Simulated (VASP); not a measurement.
A run of VASP 6.6.1 is set up as follows.

POSCAR

```
ScAlN2
1.0
    3.0446085440      0.0000000000      0.0000000000
    0.0000000000      3.0446085440      0.0000000000
    0.0000000000      0.0000000000      4.3189807810
Sc N Al
1 2 1
Direct
    0.0000000000      0.0000000000      0.0000000000
    0.0000000000      0.0000000000      0.5000000000
    0.5000000000      0.5000000000      0.0000000000
    0.5000000000      0.5000000000      0.5000000000
```

INCAR.step1

```
SYSTEM = ScAlN2
PREC     = Accurate       ! precision mode
ENCUT    = 1460           ! plane-wave cutoff, eV
ISMEAR   = 0              ! smearing method
SIGMA    = 0.01           ! smearing width, eV
LREAL    = .False.        ! projectors in reciprocal space
LASPH    = .True.         ! aspherical terms in the spheres
NELM     = 120            ! most SCF steps
NBANDS   = 20             ! bands
GGA      = PE             ! functional
ALGO     = Normal         ! electronic algorithm
EDIFF    = 1E-5           ! SCF threshold, eV
LWAVE    = .True.         ! write WAVECAR
LCHARG   = .False.        ! write CHGCAR
GGA_COMPAT= .False.
```

File INCAR.step2:

```
SYSTEM = ScAlN2
PREC     = Accurate       ! precision mode
ENCUT    = 1460           ! plane-wave cutoff, eV
EDIFF    = 1E-6           ! SCF threshold, eV
ISMEAR   = 0              ! smearing method
SIGMA    = 0.01           ! smearing width, eV
LREAL    = .False.        ! projectors in reciprocal space
LASPH    = .True.         ! aspherical terms in the spheres
NELM     = 120            ! most SCF steps
ALGO     = Normal         ! electronic algorithm
ISIF     = 2              ! what is computed and relaxed
LWAVE    = .False.        ! write WAVECAR
LCHARG   = .False.        ! write CHGCAR
METAGGA  = R2SCAN         ! meta-GGA
LMIXTAU  = .True.       
NBANDS   = 20             ! bands
ISTART   = 1            
GGA_COMPAT= .False.
```

The input KPOINTS:

```
regular mesh
0
Gamma
  8 8 6
  0 0 0
```

Potentials or basis: VASP PAW PBE potentials, release 64 (Sc_sv, N_h, Al).

Command:

```console
$ cat potpaw_PBE.64/Sc_sv/POTCAR potpaw_PBE.64/N_h/POTCAR potpaw_PBE.64/Al/POTCAR > POTCAR
$ cp INCAR.step1 INCAR
$ mpirun -np 1 vasp_std > vasp.out
$ cp INCAR.step2 INCAR
$ mpirun -np 1 vasp_std > vasp.out
```

Q: Estimate the pressure.

A: 0.9 GPa.

Q: Predict the band gap on the k mesh.

A: 1.13 eV.

Stress tensor (GPa, compression positive):
```
0.99 0.00 0.00
0.00 0.99 0.00
0.00 0.00 0.85
```

Caveat: the PAW data sets were made with another functional, which shifts forces and pressure a little. A k mesh can miss the band edges.

Timing: the r2SCAN single point behind this (4 atoms in its input) took 7.3 min on one MPI rank of AMD EPYC 9R45 (Zen 5). The host was shared, so the time is rough.
